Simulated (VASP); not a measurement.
# MgS3 in VASP: notebook

The runs below take MgS3 through single point, with PBEsol.

Program: VASP 6.6.1. These are calculated values, not measurements. Logs are shortened: lines on timing, memory, paths and dates and some standing lists are left out, and cuts for length are marked.

## (1) The cell of the first run

Symmetry: Pm, No. 6, monoclinic system. The conventional cell has a = 3.538 Å, b = 4.150 Å, c = 4.733 Å, α = 90.00°, β = 90.97°, γ = 90.00°. Mg (site symmetry m) has 6 S at 2.46 to 2.76 Å within 3.2 Å. S (site symmetry m) has 4 S at 2.20 to 2.40 Å within 2.9 Å. S (site symmetry m) has 2 S at 2.20 Å and 2 Mg at 2.46 to 2.60 Å within 2.9 Å. Within 3.1 Å of S (site symmetry m) lie 2 S at 2.35 to 2.40 Å and 4 Mg at 2.69 to 2.76 Å.

## (2) Single point, PBEsol (strained and its atoms moved)

INCAR reads:

```
PREC     = Accurate       # precision mode
ENCUT    = 520            # plane-wave cutoff, eV
EDIFF    = 1E-7           # SCF threshold, eV
ISMEAR   = 0              # smearing method
SIGMA    = 0.1            # smearing width, eV
LREAL    = False          # projectors in reciprocal space
LASPH    = True           # aspherical terms in the spheres
NELM     = 100            # most SCF steps
ALGO     = Normal         # electronic algorithm
ISIF     = 2              # what is computed and relaxed
LWAVE    = False          # write WAVECAR
LCHARG   = False          # write CHGCAR
GGA      = PS             # functional
NBANDS   = 18             # bands
```

KPOINTS reads:

```
regular mesh
0
Gamma
  10 10 12
```

POSCAR reads:

```
MgS3
1.0
    4.1501250938      0.0000000000      0.0000000000
    0.0000000000      4.7328223238     -0.0396096542
    0.0000000000     -0.0300483667      3.5375722217
Mg S
1 3
Direct
    0.0000000000      0.5050505787      0.1130949008
    0.5000000000     -0.0126900254      0.5622751243
    0.0000000000      0.0244148332      0.3638553646
    0.5000000000      0.4832246135      0.6274456103
```

Potentials or basis: VASP PAW PBE potentials, release 64 (Mg, S).

Command:

```console
$ cat potpaw_PBE.64/Mg/POTCAR potpaw_PBE.64/S/POTCAR > POTCAR
$ mpirun -np 1 vasp_std > vasp.out
```

OUTCAR:

```text
PREC = Accurate
   ENCUT = 520
   EDIFF = 1E-7
   ISMEAR = 0
   LREAL = False
   LASPH = True
   NELM = 100
   ISIF = 2
   GGA = PS

 ion  position               nearest neighbor table
   1  0.000  0.505  0.113-   3 2.46   3 2.60   4 2.69   4 2.69   4 2.76   4 2.76
   2  0.500  0.987  0.562-   3 2.20   3 2.20   4 2.35   4 2.40
   3  0.000  0.024  0.364-   2 2.20   2 2.20   1 2.46   1 2.60
   4  0.500  0.483  0.627-   2 2.35   2 2.40   1 2.69   1 2.69   1 2.76   1 2.76

  LATTYP: Found a simple monoclinic cell.
 ALAT       =     3.5376998358
 B/A-ratio  =     1.1731139685
 C/A-ratio  =     1.3378715804
 COS(beta)  =    -0.0168620060

  Lattice vectors:

 A1 = (   0.0000000000,  -0.0300483667,   3.5375722217)
 A2 = (   4.1501250938,   0.0000000000,   0.0000000000)
 A3 = (   0.0000000000,   4.7328223238,  -0.0396096542)

Analysis of symmetry for initial positions (statically):
=====================================================================
 Subroutine PRICEL returns:
 Original cell was already a primitive cell.

 Routine SETGRP: Setting up the symmetry group for a
 simple monoclinic supercell.

 Subroutine GETGRP returns: Found  2 space group operations
 (whereof  2 operations were pure point group operations)
 out of a pool of  4 trial point group operations.

The static configuration has the point symmetry C_1h.

Analysis of symmetry for dynamics (positions and initial velocities):
=====================================================================
 Subroutine PRICEL returns:
 Original cell was already a primitive cell.

 Routine SETGRP: Setting up the symmetry group for a
 simple monoclinic supercell.

 Subroutine GETGRP returns: Found  2 space group operations
 (whereof  2 operations were pure point group operations)
 out of a pool of  4 trial point group operations.

The dynamic configuration has the point symmetry C_1h.

 Subroutine INISYM returns: Found  2 space group operations
 (whereof  2 operations are pure point group operations),
 and found     1 'primitive' translations

----------------------------------------------------------------------------------------

                                     Primitive cell

  volume of cell :      69.4794

  direct lattice vectors                    reciprocal lattice vectors
     4.150125094  0.000000000  0.000000000     0.240956592  0.000000000  0.000000000
     0.000000000  4.732822324 -0.039609654     0.000000000  0.211305438  0.001794842
     0.000000000 -0.030048367  3.537572222     0.000000000  0.002365955  0.282699838

  length of vectors
     4.150125094  4.732988070  3.537699836     0.240956592  0.211313060  0.282709738

  position of ions in fractional coordinates (direct lattice)
     0.000000000  0.505050579  0.113094901
     0.500000000  0.987309975  0.562275124
     0.000000000  0.024414833  0.363855365
     0.500000000  0.483224613  0.627445610

  ion indices of the primitive-cell ions
   primitive index   ion index
                 1           1
                 2           2
                 3           3
                 4           4

----------------------------------------------------------------------------------------

 KPOINTS: regular mesh

Automatic generation of k-mesh.
 Grid dimensions read from file:
 generate k-points for:   10   10   12

 Generating k-lattice:

  Cartesian coordinates                     Fractional coordinates (reciprocal lattice)
     0.024095659  0.000000000  0.000000000     0.100000000  0.000000000  0.000000000
     0.000000000  0.021130544  0.000179484     0.000000000  0.100000000  0.000000000
     0.000000000  0.000197163  0.023558320     0.000000000  0.000000000  0.083333333

  Length of vectors
     0.024095659  0.021131306  0.023559145

  Shift w.r.t. Gamma in fractional coordinates (k-lattice)
     0.000000000  0.000000000  0.000000000

 Subroutine IBZKPT returns following result:
 ===========================================

 Found    372 irreducible k-points:

 Following reciprocal coordinates:
            Coordinates               Weight
  0.000000  0.000000  0.000000      1.000000
  0.100000  0.000000  0.000000      2.000000
  0.200000  0.000000  0.000000      2.000000
  0.300000  0.000000  0.000000      2.000000
  0.400000  0.000000  0.000000      2.000000
  0.500000  0.000000  0.000000      1.000000
[... 16 lines left out ...]
  0.400000  0.300000  0.000000      4.000000
  0.500000  0.300000  0.000000      2.000000
 [... further k-points ...]
   k-points           NKPTS =    372   k-points in BZ     NKDIM =    372   number of bands    NBANDS=     18
   number of dos      NEDOS =    301   number of ions     NIONS =      4
   total plane-waves  NPLWV =  32256
   dimension x,y,z NGX =    32 NGY =   36 NGZ =   28
   dimension x,y,z NGXF=    64 NGYF=   72 NGZF=   56
   ions per type =               1   3
   NGX,Y,Z   is equivalent  to a cutoff of  12.82, 12.64, 13.16 a.u.
   NGXF,Y,Z  is equivalent  to a cutoff of  25.64, 25.29, 26.32 a.u.
 SYSTEM =  unknown system
   PREC   = accura    normal or accurate (medium, high low for compatibility)
   ISTART =      0    job   : 0-new  1-cont  2-samecut
   ICHARG =      2    charge: 1-file 2-atom 10-const
   ISPIN  =      1    spin polarized calculation?
   LNONCOLLINEAR =      F non collinear calculations
   LSORBIT =      F    spin-orbit coupling
   LASPH  =      T    aspherical Exc in radial PAW
   ENCUT  =  520.0 eV  38.22 Ry    6.18 a.u.   7.72  8.80  6.58*2*pi/ulx,y,z
   NELM   =    100;   NELMIN=  2; NELMDL= -5     # of ELM steps
   EDIFF  = 0.1E-06   stopping-criterion for ELM
   LREAL  =      F    real-space projection
   EDIFFG = 0.1E-05   stopping-criterion for IOM
   NSW    =      0    number of steps for IOM
   IBRION =     -1    ionic relax: 0-MD 1-quasi-New 2-CG
   NFREE  =      0    steps in history (QN), initial steepest desc. (CG)
   ISIF   =      2    stress and relaxation
   ISYM   =      2    0-nonsym 1-usesym 2-fastsym
   POTIM  = 0.5000    time-step for ionic-motion
   TEBEG  =    0.0;   TEEND  =   0.0 temperature during run
   PSTRESS=    0.0 pullay stress
   NELECT =      20.0000    total number of electrons
   NUPDOWN=      -1.0000    fix difference up-down
   EMIN   =  10.00;   EMAX   =-10.00  energy-range for DOS
   EFERMI =   0.00;   METHOD = LEGACY
   ISMEAR =     0;   SIGMA  =   0.10  broadening in eV -4-tet -1-fermi 0-gaus
   EFERMI_NEDOS =   21; number of points for ismear=-14 and -15
   IALGO  =     38    algorithm
   IMIX   =      4    mixing-type and parameters
     AMIX     =   0.40;   BMIX     =  1.00
     AMIX_MAG =   1.60;   BMIX_MAG =  1.00
  volume/ion in A,a.u.               =      17.37       117.22
  Fermi-wavevector in a.u.,A,eV,Ry     =   1.080935  2.042671 15.897324  1.168420
  Thomas-Fermi vector in A             =   2.216939
   LORBIT       =      0    0 simple, 1 ext, 2 COOP (PROOUT), +10 PAW based schemes
   GGA     = PS    functional components
   LHFCALC =     F    Hartree Fock is set to
   AEXX    =    0.0000 exact exchange contribution
   IVDW    =     0    specifies the selected vdW correction
   LEPSILON=     F    determine dielectric tensor
   LRPA    =     F    only Hartree local field effects (RPA)
 non-spin polarized calculation
 Gauss-broadening in eV      SIGMA  =   0.10
  energy-cutoff  :      520.00
  volume of cell :       69.48
 maximum number of plane-waves:      1904
 NGX is ok and might be reduce to    32
   NGX = 15   NGY = 17   NGZ = 13

 number of electron      20.0000002 magnetization

 Free energy of the ion-electron system (eV)
  ---------------------------------------------------
  ext. energy  EPLUGINS =         0.00000000
  ---------------------------------------------------
  free energy    TOTEN  =       -16.63933419 eV

  energy without entropy =      -16.63242155  energy(sigma->0) =      -16.63587787

 E-fermi :   6.1701     XC(G=0): -10.1851

 val. band max:        6.1701356070   @ k =   0.1000   0.4000   0.0000
 cond. band min:       6.1705759291   @ k =   0.0000   0.4000   0.0833
 fundamental gap:      0.0004403221
 Fermi energy:         6.1701498870

 k-point     1 :       0.0000    0.0000    0.0000
  band No.  band energies     occupation
      1     -10.8993      2.00000
      2      -6.6354      2.00000
      3      -3.6421      2.00000
      4      -1.9168      2.00000
      5      -1.8427      2.00000
      6       2.8683      2.00000
[... 10 lines left out ...]
     17      13.9340      0.00000
     18      14.8068      0.00000

 k-point     2 :       0.1000    0.0000    0.0000
  band No.  band energies     occupation
      1     -10.8303      2.00000
      2      -6.6928      2.00000
      3      -4.1579      2.00000
      4      -1.8881      2.00000
      5      -1.1790      2.00000
      6       2.9273      2.00000
[... 10 lines left out ...]
     17      13.9711      0.00000
     18      14.7009      0.00000

 k-point     3 :       0.2000    0.0000    0.0000
  band No.  band energies     occupation
      1     -10.6275      2.00000
      2      -6.9290      2.00000
      3      -4.8558      2.00000
      4      -1.7535      2.00000
      5      -0.0776      2.00000
      6       2.3001      2.00000
[... 10 lines left out ...]
     17      14.0529      0.00000
     18      14.6348      0.00000

 k-point     4 :       0.3000    0.0000    0.0000
  band No.  band energies     occupation
      1     -10.3067      2.00000
      2      -7.4231      2.00000
      3      -5.2350      2.00000
      4      -1.5588      2.00000
      5       0.9131      2.00000
      6       1.7190      2.00000
[... 375 lines left out ...]
      4      -0.0358      2.00000
      5       0.5380      2.00000
      6       1.6398      2.00000
[... 10 lines left out ...]
     17      12.8084      0.00000
     18      13.8471      0.00000

 k-point    23 :       0.4000    0.3000    0.0000
  band No.  band energies     occupation
      1      -9.5328      2.00000
      2      -7.9097      2.00000
      3      -6.7678      2.00000
      4      -0.3578      2.00000
      5       0.8335      2.00000
      6       2.2395      2.00000
[... 10 lines left out ...]
     17      12.8480      0.00000
     18      14.1713      0.00000

 k-point    24 :       0.5000    0.3000    0.0000
  band No.  band energies     occupation
      1      -9.2380      2.00000
      2      -8.2503      2.00000
      3      -6.8248      2.00000
      4      -0.4896      2.00000
      5       0.9320      2.00000
      6       2.7284      2.00000
[... 10 lines left out ...]
     17      12.6476      0.00000
     18      14.9579      0.00000

 [... further k-points ...]
[... 5 lines left out ...]
  --------------------------------------------------------------------------------------
  -------------------------------------------------------------------------------------
  Total        2.6862161      1.5406121      1.0682294      0.0000000      0.1328507      0.0000000
  in kB       61.9434950     35.5261426     24.6331125      0.0000000      3.0635048      0.0000000
  external PRESSURE =      40.7009167 kB  Pullay stress =       0.0000000 kB

 VOLUME and BASIS-vectors are now :
 -----------------------------------------------------------------------------
  energy-cutoff  :      520.00
  volume of cell :       69.48
      direct lattice vectors                 reciprocal lattice vectors
     4.150125094  0.000000000  0.000000000     0.240956592  0.000000000  0.000000000
     0.000000000  4.732822324 -0.039609654     0.000000000  0.211305438  0.001794842
     0.000000000 -0.030048367  3.537572222     0.000000000  0.002365955  0.282699838

 POSITION                                       TOTAL-FORCE (eV/Angst)
 -----------------------------------------------------------------------------------
      0.00000      2.38692      0.38008         0.000000      0.400447     -0.216295
      2.07506      4.65587      1.94998         0.000000      0.620745      0.152256
      0.00000      0.10462      1.28620         0.000000     -1.329965     -0.355956
      2.07506      2.26816      2.20049         0.000000      0.308773      0.419995
 -----------------------------------------------------------------------------------
    total drift:                                0.000000      0.000126      0.000282

  FREE ENERGIE OF THE ION-ELECTRON SYSTEM (eV)
  ---------------------------------------------------
  free  energy   TOTEN  =       -16.6393341858 eV

  energy  without entropy=      -16.6324215453  energy(sigma->0) =      -16.63587787
```

It took 2.6 min on 1 thread of Intel Xeon 6975P-C (Granite Rapids), shared host; peak memory 0.48 GiB.

Results:

```yaml
Free_energy: -16.6393 eV
Pressure: 4.1 GPa
Largest_force: 1.377 eV/Å
Band_gap_on_the_k_mesh: zero (band 10 reaches 7.56 eV, above the bottom of band 11 at 5.04 eV)
```

Forces in eV/Å, atoms in the order of the input:
```
Mg   0.000  0.400 -0.216
S    0.000  0.621  0.152
S    0.000 -1.330 -0.356
S    0.000  0.309  0.420
```

Levels at points of the mesh, in eV from the Fermi level:
```
           k point  band 6  band 7  band 8  band 9  band 10  band 11  band 12  band 13  band 14  band 15
(0.00, 0.00, 0.00)   -3.30   -2.84   -2.73   -2.19    -0.37     1.17     3.34     4.34     4.69     4.73
(0.50, 0.00, 0.00)   -4.52   -3.68   -3.22   -1.40     1.38     1.52     3.48     3.88     4.45     5.41
(0.00, 0.50, 0.00)   -3.74   -2.76   -2.47   -2.26    -1.47    -0.89     3.99     4.08     4.28     5.66
(0.50, 0.50, 0.00)   -3.35   -2.64   -1.56   -1.38    -1.21     1.37     1.43     3.63     3.97     4.85
(0.00, 0.00, 0.50)   -6.20   -3.61   -2.98   -2.56    -1.54     1.57     2.89     3.50     4.92     5.25
(0.50, 0.00, 0.50)   -6.25   -4.18   -3.22   -3.09     1.31     1.40     1.88     2.77     3.30     5.95
(0.00, 0.50, 0.50)   -5.16   -3.16   -3.01   -2.26    -1.29    -0.87     1.65     2.47     3.96     6.25
(0.50, 0.50, 0.50)   -5.64   -5.01   -2.89   -1.62    -1.33     1.43     1.79     2.78     6.36     7.40
```

Caveat: the cell differs from its parent crystal (strained and its atoms moved); the PAW data sets were made with another functional, which shifts forces and pressure a little.

(Continued in part 2 of 2.)
